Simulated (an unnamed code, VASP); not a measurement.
## Two plane-wave programs on HfO2

```xyz
6
Lattice="-2.0093 2.0093 5.3239 2.0093 -2.0093 5.3239 2.0093 2.0093 -5.3239" Properties=species:S:1:pos:R:3 pbc="T T T"
Hf    0.0000    0.0000    0.0000
Hf    0.0000    2.0093    2.6620
O     0.0000    0.0000    8.5003
O     0.0000    0.0000    2.1475
O     0.0000    2.0093    4.8095
O     0.0000    2.0093    0.5145
```

Alike in both runs: functional PBE; k mesh 8 × 8 × 8; occupations gaussian, width 0.02 eV; no spin polarisation.

The unnamed code relaxed the structure, and its values are those at the end. VASP's run is a single point on that final structure, the one shown.

|  | VASP | unnamed code |
| --- | --- | --- |
| version | VASP 6.6.1 | unnamed code |
| potentials or method | VASP PAW PBE potentials, release 64 (Hf_pv, O), cutoff 520 eV | scalar-relativistic, plane waves, PAW |
| valence electrons in the cell | 44 | 76 |

The unnamed code gave:

- gap on the k mesh at the Fermi level (eV): 4.43
- least direct gap on the mesh (eV): 4.66
- pressure (GPa): 0.0
- rms of the force components (eV/Å): 0.000

Task: What did VASP give for the same quantities?

Result: gap on the k mesh at the Fermi level (eV): 4.42; least direct gap on the mesh (eV): 4.65; pressure (GPa): -2.4; rms of the force components (eV/Å): 0.023.

The functional is the same, so the differences come from potentials, cutoffs and numerics. VASP's potentials hold 44 valence electrons a cell and the unnamed code's 76, so a difference there can come from the potentials and not from the codes.

Spin-orbit coupling is off throughout.

Time and hardware:

- unnamed code: 122 s of wall time on 1 thread of an Intel Xeon Platinum 8259CL (Skylake/Cascade Lake), started by `dft run input.yaml --threads 1 --pin off --max-ram 2560MiB --backend cpu --events-out ev --progress --plain --runs-dir out`.

Each run was timed once on a shared host, so it is rough. The unnamed code's time covers its whole relaxation, of 8 steps. The unnamed code was a development build.
